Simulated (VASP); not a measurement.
Write the native input for VASP 6.6.1 that does the following.

| Quantity | Value |
| --- | --- |
| Task | single point |
| Functional | PBE |
| Dispersion | D3(BJ) |
| Potentials or basis | VASP PAW PBE potentials, release 64 (Ga_d, Se) |
| Cutoff | 520 eV |
| k mesh | 12 × 12 × 12 |
| Occupations | gaussian, width 0.15 eV |
| Spin | no spin polarisation |
| Dipole correction | no |
| Further INCAR settings | ALGO = Normal; EDIFF = 1e-06; NBANDS = 30 |

The structure of Ga3Se lies in POSCAR:

```
Ga3Se
1.0
    3.8520928014      0.0000000000      0.0000000000
    0.0000000000      3.8520928014      0.0000000000
    0.0000000000      0.0000000000      5.4468592212
Ga Se
3 1
Direct
    0.0000000000      0.5000000000      0.5000000000
    0.5000000000      0.0000000000      0.5000000000
    0.5000000000      0.5000000000      0.0000000000
    0.0000000000      0.0000000000      0.0000000000
```

This cell differs from its parent crystal: ratio of the length along z to the lengths across it x 1.414, volume and fractional coordinates fixed.

These files were run (other wordings do the same):

INCAR

```
PREC = Accurate ; ENCUT = 520
EDIFF = 1E-6 ; ISMEAR = 0
SIGMA = 0.15 ; LREAL = False
LASPH = True ; NELM = 60
ALGO = Normal ; ISIF = 2
LWAVE = False ; LCHARG = False
GGA = PE ; IVDW = 12
NBANDS = 30
```

KPOINTS

```
Automatic mesh
0
Gamma
  12 12 12
```

Potentials or basis: VASP PAW PBE potentials, release 64 (Ga_d, Se).

Launch:

```bash
$ cat potpaw_PBE.64/Ga_d/POTCAR potpaw_PBE.64/Se/POTCAR > POTCAR
$ mpirun -np 1 vasp_std > vasp.out
```

Results of the run:

```json
{"Pressure": "-0.1 GPa", "Band gap on the k mesh": "zero (an odd number of electrons rules out a gap without spin polarisation)", "Dispersion energy per atom": "-0.317 eV"}
```

Run time: 2.9 min on 1 thread of Intel(R) Xeon(R) 6975P-C (Granite Rapids) (shared host), peak memory 0.48 GiB.
